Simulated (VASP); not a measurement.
Wanted: the native input for a VASP 6.6.1 run.

| Property | Result |
| --- | --- |
| Task | single point |
| Functional | PBE |
| Potentials or basis | VASP PAW PBE potentials, release 64 (La, Bi_d) |
| Cutoff | 400 eV |
| k mesh | 3 × 3 × 2 |
| Occupations | methfessel-paxton, width 0.15 eV |
| Spin | no spin polarisation |
| Dipole correction | no |
| Further INCAR settings | ALGO = Normal; EDIFF = 1e-06; NBANDS = 34 |

The structure of LaBi lies in POSCAR:

```
LaBi
1.0
   -3.2630830000     -0.0002900000      3.2656160000
    3.2617240000     -0.0002090000      3.2642570000
    0.0000820000      6.5248570000     -0.0004990000
La Bi
2 2
Direct
    0.9850874345      0.9361015372      0.0025709867
    0.0567862969      0.9425320264      0.5130352216
    0.4727154688      0.5044258485      0.4745595976
    0.4698782650      0.4264079294      0.0341655586
```

These files were run (other wordings do the same):

INCAR

```
SYSTEM = LaBi
  ALGO = Normal
  EDIFF = 1E-6
  ENCUT = 400
  GGA = PE
  GGA_COMPAT = .False.
  ISIF = 2
  ISMEAR = 1
  LASPH = .True.
  LCHARG = .False.
  LMAXMIX = 6
  LREAL = .False.
  LWAVE = .False.
  NBANDS = 34
  NELM = 200
  PREC = Accurate
  SIGMA = 0.15
```

KPOINTS

```
k-points
0
Gamma
  3 3 2
  0 0 0
```

Potentials or basis: VASP PAW PBE potentials, release 64 (La, Bi_d).

Run with:

```sh
$ cat potpaw_PBE.64/La/POTCAR potpaw_PBE.64/Bi_d/POTCAR > POTCAR
$ mpirun -np 1 vasp_std > vasp.out
```

Results of the run:

The pressure is 6.8 GPa, the largest force is 3.458 eV/Å and the band gap on the k mesh is zero (bands 26 and 27 overlap by 0.45 eV).

Caveat: the k points lie up to 0.48 Å⁻¹ apart; spin-orbit coupling is left out, which moves the levels of the heavy elements; forces of over 1 eV/Å act on the atoms, so gaps and moduli don't describe the material at rest.

Wall time 53 s on 1 thread of Intel Xeon 8481C (shared host), peak memory 0.21 GiB.
